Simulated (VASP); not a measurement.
# ScI (Pm-3m) in VASP: notebook

The runs below take ScI through single point, with r2SCAN.

Everything below comes from runs of VASP 6.6.1. Logs are shortened: lines on timing, memory, paths and dates and some standing lists are left out, and cuts for length are marked.

## 1. The cell of the first run

Symmetry: Pm-3m, No. 221, cubic system. The conventional cell has a = 4.021 Å, b = 4.021 Å, c = 4.021 Å, α = 90.00°, β = 90.00°, γ = 90.00°. I (site symmetry m-3m) has 8 Sc at 3.48 Å and 6 I at 4.02 Å within 4.6 Å. Within 4.6 Å of Sc (site symmetry m-3m) lie 8 I at 3.48 Å and 6 Sc at 4.02 Å.

## 2. Single point, r2SCAN

Input file POSCAR:

```
ScI
1.0
    4.0214890000      0.0000000000      0.0000000000
    0.0000000000      4.0214890000      0.0000000000
    0.0000000000      0.0000000000      4.0214890000
I Sc
1 1
Direct
    0.5000000000      0.5000000000      0.5000000000
    0.0000000000      0.0000000000      0.0000000000
```

Input file INCAR.step1:

```
PREC = Accurate
ENCUT = 550
ISMEAR = -1
SIGMA = 0.0609
LREAL = False
LASPH = True
NELM = 120
NBANDS = 16
GGA = PE
ALGO = Normal
EDIFF = 1E-5
LWAVE = True
LCHARG = False
GGA_COMPAT = False
```

Input file INCAR.step2:

```
PREC = Accurate
ENCUT = 550
EDIFF = 1E-6
ISMEAR = -1
SIGMA = 0.0609
LREAL = False
LASPH = True
NELM = 120
ALGO = Normal
ISIF = 2
LWAVE = False
LCHARG = False
METAGGA = R2SCAN
LMIXTAU = True
NBANDS = 16
ISTART = 1
GGA_COMPAT = False
```

Input file KPOINTS:

```
regular mesh
0
Gamma
  5 5 5
```

Potentials or basis: VASP PAW PBE potentials, release 64 (I, Sc_sv).

On the command line:

```sh
$ cat potpaw_PBE.64/I/POTCAR potpaw_PBE.64/Sc_sv/POTCAR > POTCAR
$ cp INCAR.step1 INCAR
$ mpirun -np 1 vasp_std > vasp.out
$ cp INCAR.step2 INCAR
$ mpirun -np 1 vasp_std > vasp.out
```

OUTCAR:

```text
PREC = Accurate
   ENCUT = 550
   EDIFF = 1E-6
   ISMEAR = -1
   LREAL = False
   LASPH = True
   NELM = 120
   ISIF = 2
   METAGGA = R2SCAN
   ISTART = 1

 ion  position               nearest neighbor table
   1  0.500  0.500  0.500-   2 3.48   2 3.48   2 3.48   2 3.48   2 3.48   2 3.48   2 3.48   2 3.48

   2  0.000  0.000  0.000-   1 3.48   1 3.48   1 3.48   1 3.48   1 3.48   1 3.48   1 3.48   1 3.48

  LATTYP: Found a simple cubic cell.
 ALAT       =     4.0214890000

  Lattice vectors:

 A1 = (   4.0214890000,   0.0000000000,   0.0000000000)
 A2 = (   0.0000000000,   4.0214890000,   0.0000000000)
 A3 = (   0.0000000000,   0.0000000000,   4.0214890000)

Analysis of symmetry for initial positions (statically):
=====================================================================
 Subroutine PRICEL returns:
 Original cell was already a primitive cell.

 Routine SETGRP: Setting up the symmetry group for a
 simple cubic supercell.

 Subroutine GETGRP returns: Found 48 space group operations
 (whereof 48 operations were pure point group operations)
 out of a pool of 48 trial point group operations.

The static configuration has the point symmetry O_h .

Analysis of symmetry for dynamics (positions and initial velocities):
=====================================================================
 Subroutine PRICEL returns:
 Original cell was already a primitive cell.

 Routine SETGRP: Setting up the symmetry group for a
 simple cubic supercell.

 Subroutine GETGRP returns: Found 48 space group operations
 (whereof 48 operations were pure point group operations)
 out of a pool of 48 trial point group operations.

The dynamic configuration has the point symmetry O_h .

 Subroutine INISYM returns: Found 48 space group operations
 (whereof 48 operations are pure point group operations),
 and found     1 'primitive' translations

----------------------------------------------------------------------------------------

                                     Primitive cell

  volume of cell :      65.0370

  direct lattice vectors                    reciprocal lattice vectors
     4.021489000  0.000000000  0.000000000     0.248664114  0.000000000  0.000000000
     0.000000000  4.021489000  0.000000000     0.000000000  0.248664114  0.000000000
     0.000000000  0.000000000  4.021489000     0.000000000  0.000000000  0.248664114

  length of vectors
     4.021489000  4.021489000  4.021489000     0.248664114  0.248664114  0.248664114

  position of ions in fractional coordinates (direct lattice)
     0.500000000  0.500000000  0.500000000
     0.000000000  0.000000000  0.000000000

  ion indices of the primitive-cell ions
   primitive index   ion index
                 1           1
                 2           2

----------------------------------------------------------------------------------------

 KPOINTS: regular mesh

Automatic generation of k-mesh.
 Grid dimensions read from file:
 generate k-points for:    5    5    5

 Generating k-lattice:

  Cartesian coordinates                     Fractional coordinates (reciprocal lattice)
     0.049732823  0.000000000  0.000000000     0.200000000  0.000000000  0.000000000
     0.000000000  0.049732823  0.000000000     0.000000000  0.200000000  0.000000000
     0.000000000  0.000000000  0.049732823     0.000000000  0.000000000  0.200000000

  Length of vectors
     0.049732823  0.049732823  0.049732823

  Shift w.r.t. Gamma in fractional coordinates (k-lattice)
     0.000000000  0.000000000  0.000000000

 Subroutine IBZKPT returns following result:
 ===========================================

 Found     10 irreducible k-points:

 Following reciprocal coordinates:
            Coordinates               Weight
  0.000000  0.000000  0.000000      1.000000
  0.200000  0.000000  0.000000      6.000000
  0.400000  0.000000  0.000000      6.000000
  0.200000  0.200000  0.000000     12.000000
  0.400000  0.200000  0.000000     24.000000
  0.400000  0.400000  0.000000     12.000000
  0.200000  0.200000  0.200000      8.000000
  0.400000  0.200000  0.200000     24.000000
  0.400000  0.400000  0.200000     24.000000
  0.400000  0.400000  0.400000      8.000000
   k-points           NKPTS =     10   k-points in BZ     NKDIM =     10   number of bands    NBANDS=     16
   number of dos      NEDOS =    301   number of ions     NIONS =      2
   total plane-waves  NPLWV =  32768
   dimension x,y,z NGX =    32 NGY =   32 NGZ =   32
   dimension x,y,z NGXF=    64 NGYF=   64 NGZF=   64
   ions per type =               1   1
   NGX,Y,Z   is equivalent  to a cutoff of  13.23, 13.23, 13.23 a.u.
   NGXF,Y,Z  is equivalent  to a cutoff of  26.46, 26.46, 26.46 a.u.
 SYSTEM =  unknown system
   PREC   = accura    normal or accurate (medium, high low for compatibility)
   ISTART =      1    job   : 0-new  1-cont  2-samecut
   ICHARG =      0    charge: 1-file 2-atom 10-const
   ISPIN  =      1    spin polarized calculation?
   LNONCOLLINEAR =      F non collinear calculations
   LSORBIT =      F    spin-orbit coupling
   LASPH  =      T    aspherical Exc in radial PAW
   ENCUT  =  550.0 eV  40.42 Ry    6.36 a.u.   7.69  7.69  7.69*2*pi/ulx,y,z
   NELM   =    120;   NELMIN=  2; NELMDL=  0     # of ELM steps
   EDIFF  = 0.1E-05   stopping-criterion for ELM
   LREAL  =      F    real-space projection
   EDIFFG = 0.1E-04   stopping-criterion for IOM
   NSW    =      0    number of steps for IOM
   IBRION =     -1    ionic relax: 0-MD 1-quasi-New 2-CG
   NFREE  =      0    steps in history (QN), initial steepest desc. (CG)
   ISIF   =      2    stress and relaxation
   ISYM   =      2    0-nonsym 1-usesym 2-fastsym
   POTIM  = 0.5000    time-step for ionic-motion
   TEBEG  =    0.0;   TEEND  =   0.0 temperature during run
   PSTRESS=    0.0 pullay stress
   NELECT =      18.0000    total number of electrons
   NUPDOWN=      -1.0000    fix difference up-down
   EMIN   =  10.00;   EMAX   =-10.00  energy-range for DOS
   EFERMI =   0.00;   METHOD = LEGACY
   ISMEAR =    -1;   SIGMA  =   0.06  broadening in eV -4-tet -1-fermi 0-gaus
   EFERMI_NEDOS =   21; number of points for ismear=-14 and -15
   IALGO  =     38    algorithm
   IMIX   =      4    mixing-type and parameters
     AMIX     =   0.40;   BMIX     =  1.00
     AMIX_MAG =   1.60;   BMIX_MAG =  1.00
  volume/ion in A,a.u.               =      32.52       219.45
  Fermi-wavevector in a.u.,A,eV,Ry     =   1.066872  2.016095 15.486353  1.138215
  Thomas-Fermi vector in A             =   2.202470
   LORBIT       =      0    0 simple, 1 ext, 2 COOP (PROOUT), +10 PAW based schemes
   METAGGA = R2SCAN    functional components
   LHFCALC =     F    Hartree Fock is set to
   AEXX    =    0.0000 exact exchange contribution
   IVDW    =     0    specifies the selected vdW correction
   LEPSILON=     F    determine dielectric tensor
   LRPA    =     F    only Hartree local field effects (RPA)
 non-spin polarized calculation
  energy-cutoff  :      550.00
  volume of cell :       65.04
 maximum number of plane-waves:      1935
 NGX is ok and might be reduce to    32

 number of electron      18.0000009 magnetization

 Free energy of the ion-electron system (eV)
  ---------------------------------------------------
  ext. energy  EPLUGINS =         0.00000000
  ---------------------------------------------------
  free energy    TOTEN  =       -36.37062826 eV

  energy without entropy =      -36.35137420  energy(sigma->0) =      -36.36100123

 E-fermi :   5.8066     XC(G=0):  -9.4927

 val. band max:        5.5951040724   @ k =   0.4000   0.2000   0.2000
 cond. band min:       5.8139294080   @ k =   0.2000   0.2000   0.2000
 fundamental gap:      0.2188253357
 Fermi energy:         5.8066347289

 k-point     1 :       0.0000    0.0000    0.0000
  band No.  band energies     occupation
      1     -47.1241      2.00000
      2     -24.7927      2.00000
      3     -24.7926      2.00000
      4     -24.7926      2.00000
      5      -9.9435      2.00000
      6       1.6406      2.00000
[... 8 lines left out ...]
     15      10.9526      0.00000
     16      10.9526      0.00000

 k-point     2 :       0.2000    0.0000    0.0000
  band No.  band energies     occupation
      1     -47.1237      2.00000
      2     -24.8017      2.00000
      3     -24.7919      2.00000
      4     -24.7919      2.00000
      5      -9.8151      2.00000
      6       0.2652      2.00000
[... 8 lines left out ...]
     15      10.6093      0.00000
     16      11.2870      0.00000

 k-point     3 :       0.4000    0.0000    0.0000
  band No.  band energies     occupation
      1     -47.1230      2.00000
      2     -24.8164      2.00000
      3     -24.7907      2.00000
      4     -24.7907      2.00000
      5      -9.5872      2.00000
      6      -1.1102      2.00000
[... 8 lines left out ...]
     15       9.8568      0.00000
     16       9.9779      0.00000

 k-point     4 :       0.2000    0.2000    0.0000
  band No.  band energies     occupation
      1     -47.1232      2.00000
      2     -24.8011      2.00000
      3     -24.8006      2.00000
      4     -24.7912      2.00000
      5      -9.6970      2.00000
      6       0.2471      2.00000
[... 8 lines left out ...]
     15      10.5679      0.00000
     16      11.2569      0.00000

 k-point     5 :       0.4000    0.2000    0.0000
  band No.  band energies     occupation
      1     -47.1225      2.00000
      2     -24.8153      2.00000
      3     -24.7994      2.00000
      4     -24.7901      2.00000
      5      -9.4886      2.00000
      6      -0.8643      2.00000
[... 8 lines left out ...]
     15       9.1787      0.00000
     16      11.0588      0.00000

 k-point     6 :       0.4000    0.4000    0.0000
  band No.  band energies     occupation
      1     -47.1218      2.00000
      2     -24.8137      2.00000
      3     -24.8135      2.00000
      4     -24.7890      2.00000
      5      -9.3166      2.00000
      6      -0.4245      2.00000
[... 8 lines left out ...]
     15      10.2586      0.00000
     16      11.1254      0.00000

 k-point     7 :       0.2000    0.2000    0.2000
  band No.  band energies     occupation
      1     -47.1228      2.00000
      2     -24.8006      2.00000
      3     -24.7998      2.00000
      4     -24.7998      2.00000
      5      -9.5850      2.00000
      6       0.3456      2.00000
[... 8 lines left out ...]
     15      11.2002      0.00000
     16      11.2015      0.00000

 k-point     8 :       0.4000    0.2000    0.2000
  band No.  band energies     occupation
      1     -47.1221      2.00000
      2     -24.8143      2.00000
      3     -24.7989      2.00000
      4     -24.7985      2.00000
      5      -9.3880      2.00000
      6      -0.6514      2.00000
[... 8 lines left out ...]
     15       9.5668      0.00000
     16       9.9041      0.00000

 k-point     9 :       0.4000    0.4000    0.2000
  band No.  band energies     occupation
      1     -47.1214      2.00000
      2     -24.8127      2.00000
      3     -24.8125      2.00000
      4     -24.7975      2.00000
      5      -9.2124      2.00000
      6      -0.2825      2.00000
[... 8 lines left out ...]
     15       9.2426      0.00000
     16       9.7396      0.00000

 k-point    10 :       0.4000    0.4000    0.4000
  band No.  band energies     occupation
      1     -47.1207      2.00000
      2     -24.8113      2.00000
      3     -24.8111      2.00000
      4     -24.8110      2.00000
      5      -9.0301      2.00000
      6      -0.0308      2.00000
[... 8 lines left out ...]
     15       8.2768      0.00000
     16       8.2768      0.00000

------------------------ aborting loop because EDIFF is reached ----------------------------------------

  FORCE on cell =-STRESS in cart. coord.  units (eV):
  Direction    XX          YY          ZZ          XY          YZ          ZX
  --------------------------------------------------------------------------------------
  -------------------------------------------------------------------------------------
  Total       -3.4117179     -3.4117179     -3.4117179      0.0000000      0.0000000     -0.0000000
  in kB      -84.0471608    -84.0471608    -84.0471608      0.0000000      0.0000000     -0.0000000
  external PRESSURE =     -84.0471608 kB  Pullay stress =       0.0000000 kB

 VOLUME and BASIS-vectors are now :
 -----------------------------------------------------------------------------
  energy-cutoff  :      550.00
  volume of cell :       65.04
      direct lattice vectors                 reciprocal lattice vectors
     4.021489000  0.000000000  0.000000000     0.248664114  0.000000000  0.000000000
     0.000000000  4.021489000  0.000000000     0.000000000  0.248664114  0.000000000
     0.000000000  0.000000000  4.021489000     0.000000000  0.000000000  0.248664114

 POSITION                                       TOTAL-FORCE (eV/Angst)
 -----------------------------------------------------------------------------------
      2.01074      2.01074      2.01074         0.000000      0.000000      0.000000
      0.00000      0.00000      0.00000         0.000000      0.000000      0.000000
 -----------------------------------------------------------------------------------
    total drift:                                0.000000      0.000000     -0.000000

  FREE ENERGIE OF THE ION-ELECTRON SYSTEM (eV)
  ---------------------------------------------------
  free  energy   TOTEN  =       -36.3706282607 eV

  energy  without entropy=      -36.3513742046  energy(sigma->0) =      -36.36100123
```

Wall time 30 s (1 thread of Intel Xeon 8481C, shared host); peak memory 0.19 GiB.

Results:

```yaml
Free_energy: -36.3706 eV
Pressure: -8.4 GPa
Band_gap_on_the_k_mesh: zero (bands 9 and 10 overlap by 1.10 eV)
```

Levels at points of the mesh, in eV from the Fermi level:
```csv
k point,band 7,band 8,band 9,band 10,band 11,band 12
"(0.00, 0.00, 0.00)",-4.17,-4.17,-1.13,-0.93,-0.93,1.35
```

Caveat: the cell stands under tension; the PAW data sets were made with another functional, which shifts forces and pressure a little; spin-orbit coupling is left out, which moves the levels of the heavy elements.

## 3. Single point, r2SCAN

POSCAR is that of step 2.

Input file INCAR.step1:

```
SYSTEM = ScI
  PREC = Accurate
  ENCUT = 550
  ISMEAR = -1
  SIGMA = 0.0609
  LREAL = .FALSE.
  LASPH = .TRUE.
  NELM = 120
  NBANDS = 16
  GGA = PE
  ALGO = Normal
  EDIFF = 1E-5
  LWAVE = .TRUE.
  LCHARG = .FALSE.
  GGA_COMPAT = .FALSE.
```

Input file INCAR.step2:

```
SYSTEM = ScI
  PREC = Accurate
  ENCUT = 550
  EDIFF = 1E-6
  ISMEAR = -1
  SIGMA = 0.0609
  LREAL = .FALSE.
  LASPH = .TRUE.
  NELM = 120
  ALGO = Normal
  ISIF = 2
  LWAVE = .FALSE.
  LCHARG = .TRUE.
  METAGGA = R2SCAN
  LMIXTAU = .TRUE.
  LELF = .TRUE.
  LVHAR = .TRUE.
  NBANDS = 16
  ISTART = 1
  GGA_COMPAT = .FALSE.
```

Input file KPOINTS:

```
Automatic mesh
0
G
  5 5 5
  0 0 0
```

Potentials or basis: VASP PAW PBE potentials, release 64 (I, Sc_sv).

On the command line:

```sh
$ cat potpaw_PBE.64/I/POTCAR potpaw_PBE.64/Sc_sv/POTCAR > POTCAR
$ cp INCAR.step1 INCAR
$ mpirun -np 1 vasp_std > vasp.out
$ cp INCAR.step2 INCAR
$ mpirun -np 1 vasp_std > vasp.out
```

Run time: 24 s. Hardware: 1 thread of Intel Xeon 8481C, shared host; peak memory 0.19 GiB.

The run converged. Its results:

```
Free energy            : -36.3706 eV
Pressure               : -8.4 GPa
Band gap on the k mesh : zero (bands 9 and 10 overlap by 1.10 eV)
```

Levels at points of the mesh, in eV from the Fermi level:
```
           k point  band 5  band 6  band 7  band 8  band 9  band 10  band 11  band 12  band 13  band 14
(0.00, 0.00, 0.00)  -15.75   -4.17   -4.17   -4.17   -1.13    -0.93    -0.93     1.35     1.35     1.35
```

Caveat: the cell stands under tension; the PAW data sets were made with another functional, which shifts forces and pressure a little; spin-orbit coupling is left out, which moves the levels of the heavy elements.

The gap in the log of VASP goes by the Fermi energy; the results here count the filled bands.